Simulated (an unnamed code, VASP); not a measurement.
**One calculation of BN, two programs**

```
B N
1.0
     3.04869    0.00000    0.00000
    -1.52435    2.64025    0.00000
     0.00000    0.00000    4.96937
B N
2 2
Direct
  0.33333 0.66667 0.00000
  0.66667 0.33333 0.50000
  0.33333 0.66667 0.37600
  0.66667 0.33333 0.87600
```

Alike in both runs: task relaxation of cell and atoms; functional PBE; k mesh 12 × 12 × 6; occupations fermi-dirac, width 0.05 eV; no spin polarisation.

|  | VASP | unnamed code |
| --- | --- | --- |
| version | VASP 6.6.1 | unnamed code |
| potentials or method | VASP PAW PBE potentials, release 64 (B, N) | PAW with the unnamed code's default frozen-core files, scalar-relativistic |
| plane-wave cutoff (eV) | 600 | 420 |
| valence electrons in the cell | 16 | 16 |

|  | VASP | unnamed code | unnamed code less VASP |
| --- | --- | --- | --- |
| gap on the k mesh at the Fermi level, each at its own relaxed structure (eV) | 5.21 | 5.23 | +0.018 |
| relaxed volume (Å³/atom) | 5.97 | 5.97 | -0.006 |
| relaxed cell length with the largest relative difference (Å) | 2.555 | 2.555 | -0.0009 |

Noted on VASP's run: the volume moved by over 15 %.

How long it took:

|  | VASP | unnamed code |
| --- | --- | --- |
| wall time | not given | 20 s |
| run on | 1 core | 1 thread |
| processor | Intel Xeon Platinum 8375C (Ice Lake) | Intel Xeon 6975P-C (Granite Rapids) |
| launch command | `mpirun -np 1 vasp_std > vasp.out` | `dft run input.yaml --threads 1 --pin off --max-ram 3072MiB --backend cpu --events-out ev --progress --plain --runs-dir out` |

Each time is that of a single run on a host shared with other jobs, which can slow it. The unnamed code's time covers its whole relaxation, of 12 steps. The unnamed code was a development build. These times show the scale of the cost.
